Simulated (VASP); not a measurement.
Crystal: Ga4AsN3.

```
N Ga As
1.0
     4.80029    0.00000    0.00000
     0.00000    4.80029    0.00000
     0.00000    0.00000    4.80029
N Ga As
3 4 1
Direct
  0.50000 0.00000 0.00000
  0.00000 0.50000 0.00000
  0.00000 0.00000 0.50000
  0.22699 0.77301 0.77301
  0.77301 0.22699 0.77301
  0.77301 0.77301 0.22699
  0.22699 0.22699 0.22699
  0.50000 0.50000 0.50000
```

Base run:

| Item | Value |
| --- | --- |
| Program | VASP 6.6.1 |
| Functional | r2SCAN |
| Potentials or basis | VASP PAW PBE potentials, release 64 (N, Ga_d, As) |
| Cutoff | 520 eV |
| k mesh | 6 × 6 × 6 |
| Occupations | fermi-dirac, width 0.02 eV |
| Spin | no spin polarisation |

Its results: band gap on the k mesh zero (filled and empty bands touch); pressure 0.6 GPa; largest force 0.023 eV/Å.

**Question.** The run is repeated on the same cell with these changes: functional from r2SCAN to PBE. What comes out?

**Answer.** Band gap on the k mesh zero (filled and empty bands touch); pressure 5.2 GPa; largest force 0.080 eV/Å.

Caveats: semilocal functionals underestimate gaps, and a narrow one can read as zero; the PAW data sets were made with another functional, which shifts forces and pressure a little (at least some runs); the cell stands under pressure (at least some runs).

Wall time of the runs with 8 atoms in the input: PBE single point, 62 s; r2SCAN single point, 3.2 min. They ran on one MPI rank of AMD EPYC 9R45 (Zen 5). Launch command: `mpirun -np 1 vasp_std > vasp.out`. Each time covers all that its run computed. The hosts were shared with other jobs.
